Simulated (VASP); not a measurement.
# Ni2O (antifluorite type) (Fm-3m) in VASP: notebook

The runs below take Ni2O (antifluorite type) through single point, with PBE.

Everything below comes from runs of VASP 6.6.1. Logs are shortened: lines on timing, memory, paths and dates and some standing lists are left out, and cuts for length are marked.

**1. The cell of the first run**

It takes space group Fm-3m (No. 225, cubic). Conventional cell: a = 4.987 Å, b = 4.987 Å, c = 4.987 Å, α = 90.00°, β = 90.00°, γ = 90.00°. Ni (site symmetry -43m) has 4 O at 2.16 Å and 6 Ni at 2.49 Å within 2.9 Å. Within 2.9 Å of O (site symmetry m-3m) lie 8 Ni at 2.16 Å.

**2. Single point, PBE**

INCAR reads:

```
PREC = Accurate
ENCUT = 520
EDIFF = 1E-6
ISMEAR = -1
SIGMA = 0.06122561905347299
LREAL = F
LASPH = T
NELM = 100
ALGO = Normal
ISIF = 2
LWAVE = F
LCHARG = F
GGA = PE
NBANDS = 20
```

KPOINTS reads:

```
Automatic mesh
0
Gamma
  19 19 19
```

POSCAR reads:

```
Ni2O
1.0
    0.0000000000      2.4934879508      2.4934879508
    2.4934879508      0.0000000000      2.4934879508
    2.4934879508      2.4934879508      0.0000000000
Ni O
2 1
Direct
    0.2500000000      0.2500000000      0.2500000000
    0.7500000000      0.7500000000      0.7500000000
    0.0000000000      0.0000000000      0.0000000000
```

Potentials or basis: VASP PAW PBE potentials, release 64 (Ni, O).

The run is started by

```sh
$ cat potpaw_PBE.64/Ni/POTCAR potpaw_PBE.64/O/POTCAR > POTCAR
$ mpirun -np 1 vasp_std > vasp.out
```

OUTCAR:

```text
PREC = Accurate
   ENCUT = 520
   EDIFF = 1E-6
   ISMEAR = -1
   LREAL = F
   LASPH = T
   NELM = 100
   ISIF = 2
   GGA = PE

 ion  position               nearest neighbor table
   1  0.250  0.250  0.250-   3 2.16   3 2.16   3 2.16   3 2.16   2 2.49   2 2.49   2 2.49   2 2.49
                             2 2.49   2 2.49
   2  0.750  0.750  0.750-   3 2.16   3 2.16   3 2.16   3 2.16   1 2.49   1 2.49   1 2.49   1 2.49
                             1 2.49   1 2.49
   3  0.000  0.000  0.000-   2 2.16   2 2.16   2 2.16   1 2.16   2 2.16   1 2.16   1 2.16   1 2.16

  LATTYP: Found a face centered cubic cell.
 ALAT       =     4.9869759016

  Lattice vectors:

 A1 = (   0.0000000000,   2.4934879508,   2.4934879508)
 A2 = (   2.4934879508,   0.0000000000,   2.4934879508)
 A3 = (   2.4934879508,   2.4934879508,   0.0000000000)

Analysis of symmetry for initial positions (statically):
=====================================================================
 Subroutine PRICEL returns:
 Original cell was already a primitive cell.

 Routine SETGRP: Setting up the symmetry group for a
 face centered cubic supercell.

 Subroutine GETGRP returns: Found 48 space group operations
 (whereof 48 operations were pure point group operations)
 out of a pool of 48 trial point group operations.

The static configuration has the point symmetry O_h .

Analysis of symmetry for dynamics (positions and initial velocities):
=====================================================================
 Subroutine PRICEL returns:
 Original cell was already a primitive cell.

 Routine SETGRP: Setting up the symmetry group for a
 face centered cubic supercell.

 Subroutine GETGRP returns: Found 48 space group operations
 (whereof 48 operations were pure point group operations)
 out of a pool of 48 trial point group operations.

The dynamic configuration has the point symmetry O_h .

 Subroutine INISYM returns: Found 48 space group operations
 (whereof 48 operations are pure point group operations),
 and found     1 'primitive' translations

----------------------------------------------------------------------------------------

                                     Primitive cell

  volume of cell :      31.0064

  direct lattice vectors                    reciprocal lattice vectors
     0.000000000  2.493487951  2.493487951    -0.200522324  0.200522324  0.200522324
     2.493487951  0.000000000  2.493487951     0.200522324 -0.200522324  0.200522324
     2.493487951  2.493487951  0.000000000     0.200522324  0.200522324 -0.200522324

  length of vectors
     3.526324478  3.526324478  3.526324478     0.347314854  0.347314854  0.347314854

  position of ions in fractional coordinates (direct lattice)
     0.250000000  0.250000000  0.250000000
     0.750000000  0.750000000  0.750000000
     0.000000000  0.000000000  0.000000000

  ion indices of the primitive-cell ions
   primitive index   ion index
                 1           1
                 2           2
                 3           3

----------------------------------------------------------------------------------------

 KPOINTS: Automatic mesh

Automatic generation of k-mesh.
 Grid dimensions read from file:
 generate k-points for:   19   19   19

 Generating k-lattice:

  Cartesian coordinates                     Fractional coordinates (reciprocal lattice)
    -0.010553807  0.010553807  0.010553807     0.052631579  0.000000000  0.000000000
     0.010553807 -0.010553807  0.010553807     0.000000000  0.052631579  0.000000000
     0.010553807  0.010553807 -0.010553807     0.000000000  0.000000000  0.052631579

  Length of vectors
     0.018279729  0.018279729  0.018279729

  Shift w.r.t. Gamma in fractional coordinates (k-lattice)
     0.000000000  0.000000000  0.000000000

 Subroutine IBZKPT returns following result:
 ===========================================

 Found    220 irreducible k-points:

 Following reciprocal coordinates:
            Coordinates               Weight
  0.000000  0.000000  0.000000      1.000000
  0.052632  0.000000  0.000000      8.000000
  0.105263  0.000000  0.000000      8.000000
  0.157895  0.000000  0.000000      8.000000
  0.210526  0.000000  0.000000      8.000000
  0.263158  0.000000  0.000000      8.000000
[... 16 lines left out ...]
 -0.315789  0.052632  0.000000     24.000000
 -0.263158  0.052632  0.000000     24.000000
 [... further k-points ...]
   k-points           NKPTS =    220   k-points in BZ     NKDIM =    220   number of bands    NBANDS=     20
   number of dos      NEDOS =    301   number of ions     NIONS =      3
   total plane-waves  NPLWV =  21952
   dimension x,y,z NGX =    28 NGY =   28 NGZ =   28
   dimension x,y,z NGXF=    56 NGYF=   56 NGZF=   56
   ions per type =               2   1
   NGX,Y,Z   is equivalent  to a cutoff of  13.20, 13.20, 13.20 a.u.
   NGXF,Y,Z  is equivalent  to a cutoff of  26.40, 26.40, 26.40 a.u.
 SYSTEM =  unknown system
   PREC   = accura    normal or accurate (medium, high low for compatibility)
   ISTART =      0    job   : 0-new  1-cont  2-samecut
   ICHARG =      2    charge: 1-file 2-atom 10-const
   ISPIN  =      1    spin polarized calculation?
   LNONCOLLINEAR =      F non collinear calculations
   LSORBIT =      F    spin-orbit coupling
   LASPH  =      T    aspherical Exc in radial PAW
   ENCUT  =  520.0 eV  38.22 Ry    6.18 a.u.   6.56  6.56  6.56*2*pi/ulx,y,z
   NELM   =    100;   NELMIN=  2; NELMDL= -5     # of ELM steps
   EDIFF  = 0.1E-05   stopping-criterion for ELM
   LREAL  =      F    real-space projection
   EDIFFG = 0.1E-04   stopping-criterion for IOM
   NSW    =      0    number of steps for IOM
   IBRION =     -1    ionic relax: 0-MD 1-quasi-New 2-CG
   NFREE  =      0    steps in history (QN), initial steepest desc. (CG)
   ISIF   =      2    stress and relaxation
   ISYM   =      2    0-nonsym 1-usesym 2-fastsym
   POTIM  = 0.5000    time-step for ionic-motion
   TEBEG  =    0.0;   TEEND  =   0.0 temperature during run
   PSTRESS=    0.0 pullay stress
   NELECT =      26.0000    total number of electrons
   NUPDOWN=      -1.0000    fix difference up-down
   EMIN   =  10.00;   EMAX   =-10.00  energy-range for DOS
   EFERMI =   0.00;   METHOD = LEGACY
   ISMEAR =    -1;   SIGMA  =   0.06  broadening in eV -4-tet -1-fermi 0-gaus
   EFERMI_NEDOS =   21; number of points for ismear=-14 and -15
   IALGO  =     38    algorithm
   IMIX   =      4    mixing-type and parameters
     AMIX     =   0.40;   BMIX     =  1.00
     AMIX_MAG =   1.60;   BMIX_MAG =  1.00
  volume/ion in A,a.u.               =      10.34        69.75
  Fermi-wavevector in a.u.,A,eV,Ry     =   1.543768  2.917298 32.425668  2.383219
  Thomas-Fermi vector in A             =   2.649384
   LORBIT       =      0    0 simple, 1 ext, 2 COOP (PROOUT), +10 PAW based schemes
   GGA     = PE    functional components
   LHFCALC =     F    Hartree Fock is set to
   AEXX    =    0.0000 exact exchange contribution
   IVDW    =     0    specifies the selected vdW correction
   LEPSILON=     F    determine dielectric tensor
   LRPA    =     F    only Hartree local field effects (RPA)
 non-spin polarized calculation
  energy-cutoff  :      520.00
  volume of cell :       31.01
 maximum number of plane-waves:       869
   NGX = 13   NGY = 13   NGZ = 13

 number of electron      26.0000008 magnetization

 Free energy of the ion-electron system (eV)
  ---------------------------------------------------
  ext. energy  EPLUGINS =         0.00000000
  ---------------------------------------------------
  free energy    TOTEN  =       -14.94258806 eV

  energy without entropy =      -14.83957005  energy(sigma->0) =      -14.89107905

 E-fermi :   8.1125     XC(G=0): -12.4782

 val. band max:        8.1113723104   @ k =   0.3684   0.1053   0.0000
 cond. band min:       8.1126876867   @ k =  -0.3684   0.4737   0.1053
 fundamental gap:      0.0013153763
 Fermi energy:         8.1124715991

 k-point     1 :       0.0000    0.0000    0.0000
  band No.  band energies     occupation
      1     -12.1922      2.00000
      2       1.6732      2.00000
      3       1.6732      2.00000
      4       1.6732      2.00000
      5       4.6800      2.00000
      6       4.9622      2.00000
[... 12 lines left out ...]
     19      23.1078      0.00000
     20      23.1078      0.00000

 k-point     2 :       0.0526    0.0000    0.0000
  band No.  band energies     occupation
      1     -12.1818      2.00000
      2       1.5954      2.00000
      3       1.6813      2.00000
      4       1.6813      2.00000
      5       4.8150      2.00000
      6       4.9771      2.00000
[... 12 lines left out ...]
     19      22.9432      0.00000
     20      22.9663      0.00000

 k-point     3 :       0.1053    0.0000    0.0000
  band No.  band energies     occupation
      1     -12.1515      2.00000
      2       1.4016      2.00000
      3       1.7050      2.00000
      4       1.7050      2.00000
      5       5.0220      2.00000
      6       5.0220      2.00000
[... 12 lines left out ...]
     19      22.5687      0.00000
     20      22.6423      0.00000

 k-point     4 :       0.1579    0.0000    0.0000
  band No.  band energies     occupation
      1     -12.1047      2.00000
      2       1.1632      2.00000
      3       1.7419      2.00000
      4       1.7419      2.00000
      5       5.0972      2.00000
      6       5.0972      2.00000
[... 429 lines left out ...]
 k-point    23 :      -0.3158    0.0526    0.0000
  band No.  band energies     occupation
      1     -11.8929      2.00000
      2       0.5407      2.00000
      3       1.8924      2.00000
      4       1.9029      2.00000
      5       5.4963      2.00000
      6       5.6221      2.00000
[... 12 lines left out ...]
     19      21.3920      0.00000
     20      21.5252      0.00000

 k-point    24 :      -0.2632    0.0526    0.0000
  band No.  band energies     occupation
      1     -11.9534      2.00000
      2       0.6727      2.00000
      3       1.8523      2.00000
      4       1.8538      2.00000
      5       5.3415      2.00000
      6       5.4454      2.00000
[... 12 lines left out ...]
     19      21.1723      0.00000
     20      21.6102      0.00000

 [... further k-points ...]

------------------------ aborting loop because EDIFF is reached ----------------------------------------

  FORCE on cell =-STRESS in cart. coord.  units (eV):
  Direction    XX          YY          ZZ          XY          YZ          ZX
  --------------------------------------------------------------------------------------
  -------------------------------------------------------------------------------------
  Total        0.6092938      0.6092938      0.6092938      0.0000000      0.0000000     -0.0000000
  in kB       31.4836808     31.4836808     31.4836808      0.0000000      0.0000000     -0.0000000
  external PRESSURE =      31.4836808 kB  Pullay stress =       0.0000000 kB

 VOLUME and BASIS-vectors are now :
 -----------------------------------------------------------------------------
  energy-cutoff  :      520.00
  volume of cell :       31.01
      direct lattice vectors                 reciprocal lattice vectors
     0.000000000  2.493487951  2.493487951    -0.200522324  0.200522324  0.200522324
     2.493487951  0.000000000  2.493487951     0.200522324 -0.200522324  0.200522324
     2.493487951  2.493487951  0.000000000     0.200522324  0.200522324 -0.200522324

 POSITION                                       TOTAL-FORCE (eV/Angst)
 -----------------------------------------------------------------------------------
      1.24674      1.24674      1.24674        -0.000000     -0.000000     -0.000000
      3.74023      3.74023      3.74023         0.000000      0.000000      0.000000
      0.00000      0.00000      0.00000         0.000000      0.000000      0.000000
 -----------------------------------------------------------------------------------
    total drift:                                0.000000      0.000000      0.000000

  FREE ENERGIE OF THE ION-ELECTRON SYSTEM (eV)
  ---------------------------------------------------
  free  energy   TOTEN  =       -14.9425880566 eV

  energy  without entropy=      -14.8395700463  energy(sigma->0) =      -14.89107905
```

Run time: 4.2 min. Hardware: 1 thread of Intel Xeon 8259CL, shared host; peak memory 0.26 GiB.

Results:

```yaml
Free_energy: -14.9426 eV
Pressure: 3.1 GPa
Band_gap_on_the_k_mesh: zero (bands 13 and 14 overlap by 0.39 eV)
```

Caveat: the cell stands under pressure; the run has no spin polarisation.

**3. Single point, PBE**

INCAR reads:

```
SYSTEM = Ni2O
PREC = Accurate ; ENCUT = 520
EDIFF = 1E-7 ; ISMEAR = -1
SIGMA = 0.06122561905347299 ; LREAL = .FALSE.
LASPH = .TRUE. ; NELM = 60
ALGO = Normal ; ISIF = 2
LWAVE = .FALSE. ; LCHARG = .FALSE.
GGA = PE ; NBANDS = 20
```

KPOINTS reads:

```
Automatic mesh
0
G
  19 19 19
  0 0 0
```

POSCAR is that of step 2.

Potentials or basis: VASP PAW PBE potentials, release 64 (Ni, O).

The run is started by

```sh
$ cat potpaw_PBE.64/Ni/POTCAR potpaw_PBE.64/O/POTCAR > POTCAR
$ mpirun -np 1 vasp_std > vasp.out
```

It took 4.3 min on 1 thread of Intel Xeon 8259CL, shared host; peak memory 0.26 GiB.

The run converged. Its results:

```yaml
Free_energy: -14.9426 eV
Pressure: 3.3 GPa
Band_gap_on_the_k_mesh: zero (bands 13 and 14 overlap by 0.39 eV)
```

Levels at points of the mesh, in eV from the Fermi level:
```
           k point  band 11  band 12  band 13  band 14  band 15  band 16
(0.00, 0.00, 0.00)     0.00     0.00     0.00     0.13     0.13     8.27
```

Caveat: the cell stands under pressure; the run has no spin polarisation.

**4. Single point, PBE**

This run uses another cell than the first one, of 10.55 Å³/atom.

INCAR reads:

```
SYSTEM = Ni2O
ALGO = Normal ; EDIFF = 1E-6
ENCUT = 520 ; GGA = PE
ISIF = 2 ; ISMEAR = -1
LASPH = .True. ; LCHARG = .False.
LREAL = .False. ; LWAVE = .False.
NBANDS = 20 ; NELM = 80
PREC = Accurate ; SIGMA = 0.06122561905347299
```

KPOINTS reads:

```
k-points
0
Gamma
  19 19 19
  0 0 0
```

POSCAR reads:

```
Ni2O
1.0
    0.0000000000      2.5103363534      2.5103363534
    2.5103363534      0.0000000000      2.5103363534
    2.5103363534      2.5103363534      0.0000000000
Ni O
2 1
Direct
    0.2500000000      0.2500000000      0.2500000000
    0.7500000000      0.7500000000      0.7500000000
    0.0000000000      0.0000000000      0.0000000000
```

Potentials or basis: VASP PAW PBE potentials, release 64 (Ni, O).

The run is started by

```sh
$ cat potpaw_PBE.64/Ni/POTCAR potpaw_PBE.64/O/POTCAR > POTCAR
$ mpirun -np 1 vasp_std > vasp.out
```

OUTCAR:

```text
SYSTEM = Ni2O
   EDIFF = 1E-6
   ENCUT = 520
   GGA = PE
   ISIF = 2
   ISMEAR = -1
   LASPH = .True.
   LREAL = .False.
   NELM = 80
   PREC = Accurate

 ion  position               nearest neighbor table
   1  0.250  0.250  0.250-   3 2.17   3 2.17   3 2.17   3 2.17   2 2.51   2 2.51   2 2.51   2 2.51
                             2 2.51   2 2.51
   2  0.750  0.750  0.750-   3 2.17   3 2.17   3 2.17   3 2.17   1 2.51   1 2.51   1 2.51   1 2.51
                             1 2.51   1 2.51
   3  0.000  0.000  0.000-   2 2.17   2 2.17   2 2.17   1 2.17   2 2.17   1 2.17   1 2.17   1 2.17

  LATTYP: Found a face centered cubic cell.
[... 748 lines left out ...]
  --------------------------------------------------------------------------------------
  -------------------------------------------------------------------------------------
  Total        0.0016073      0.0016073      0.0016073      0.0000000      0.0000000     -0.0000000
  in kB        0.0813927      0.0813927      0.0813927      0.0000000      0.0000000     -0.0000000
  external PRESSURE =       0.0813927 kB  Pullay stress =       0.0000000 kB

 VOLUME and BASIS-vectors are now :
 -----------------------------------------------------------------------------
  energy-cutoff  :      520.00
  volume of cell :       31.64
      direct lattice vectors                 reciprocal lattice vectors
     0.000000000  2.510336353  2.510336353    -0.199176497  0.199176497  0.199176497
     2.510336353  0.000000000  2.510336353     0.199176497 -0.199176497  0.199176497
     2.510336353  2.510336353  0.000000000     0.199176497  0.199176497 -0.199176497

 POSITION                                       TOTAL-FORCE (eV/Angst)
 -----------------------------------------------------------------------------------
      1.25517      1.25517      1.25517         0.000000      0.000000      0.000000
      3.76550      3.76550      3.76550        -0.000000     -0.000000     -0.000000
      0.00000      0.00000      0.00000         0.000000      0.000000      0.000000
 -----------------------------------------------------------------------------------
    total drift:                                0.000000      0.000000      0.000000

  FREE ENERGIE OF THE ION-ELECTRON SYSTEM (eV)
  ---------------------------------------------------
  free  energy   TOTEN  =       -14.9493919211 eV

  energy  without entropy=      -14.8438511987  energy(sigma->0) =      -14.89662156
```

OSZICAR:

```text
N       E                     dE             d eps       ncg     rms          rms(c)
DAV:   1     0.155756942376E+03    0.15576E+03   -0.12517E+04  8904   0.175E+03
DAV:   2    -0.518961372419E+01   -0.16095E+03   -0.15127E+03  9044   0.308E+02
DAV:   3    -0.172195190292E+02   -0.12030E+02   -0.11573E+02  9616   0.954E+01
DAV:   4    -0.174326193331E+02   -0.21310E+00   -0.21237E+00  9660   0.126E+01
DAV:   5    -0.174367739917E+02   -0.41547E-02   -0.41544E-02 10544   0.180E+00    0.140E+01
DAV:   6    -0.193621752792E+02   -0.19254E+01   -0.29246E+01 11068   0.884E+01    0.214E+01
DAV:   7    -0.149444917799E+02    0.44177E+01   -0.16001E+01 10600   0.636E+01    0.413E+00
DAV:   8    -0.149545182048E+02   -0.10026E-01   -0.71855E-01  9048   0.701E+00    0.159E+00
DAV:   9    -0.149504847657E+02    0.40334E-02   -0.29321E-02 11468   0.147E+00    0.452E-01
DAV:  10    -0.149501771710E+02    0.30759E-03   -0.81069E-03 12360   0.884E-01    0.253E-01
DAV:  11    -0.149494374807E+02    0.73969E-03   -0.11937E-03 11424   0.373E-01    0.967E-02
DAV:  12    -0.149494036855E+02    0.33795E-04   -0.47985E-04  9580   0.185E-01    0.293E-02
DAV:  13    -0.149493936389E+02    0.10047E-04   -0.31500E-05 13112   0.778E-02    0.113E-02
DAV:  14    -0.149493924853E+02    0.11536E-05   -0.29458E-06  9156   0.156E-02    0.507E-03
DAV:  15    -0.149493919211E+02    0.56420E-06   -0.11688E-06  6092   0.930E-03
   1 F= -.14949392E+02 E0= -.14896622E+02  d E =-.105541E+00
```

stdout:

```text
POSCAR found type information on POSCAR NiO
 POSCAR found :  2 types and       3 ions
 scaLAPACK will be used
 LDA part: xc-table for (Slater+PW92), standard interpolation
 POSCAR, INCAR and KPOINTS ok, starting setup
 FFT: planning ... GRIDC
 FFT: planning ... GRID_SOFT
 FFT: planning ... GRID
 WAVECAR not read
 entering main loop
```

Run time: 3.9 min. Hardware: 1 thread of Intel Xeon 8259CL, shared host; peak memory 0.26 GiB.

Results:

* Free energy: -14.9494 eV
* Pressure: 0.0 GPa
* Band gap on the k mesh: zero (bands 13 and 14 overlap by 0.38 eV)

Levels at points of the mesh, in eV from the Fermi level:
```tsv
k point	band 11	band 12	band 13	band 14	band 15	band 16
(0.00, 0.00, 0.00)	0.00	0.00	0.00	0.12	0.12	8.19
```

Caveat: the run has no spin polarisation. With open d or f shells a metallic result of PBE can be an artefact of self-interaction; +U or a hybrid may open a gap.

(Part 1 of 2 ends here.)
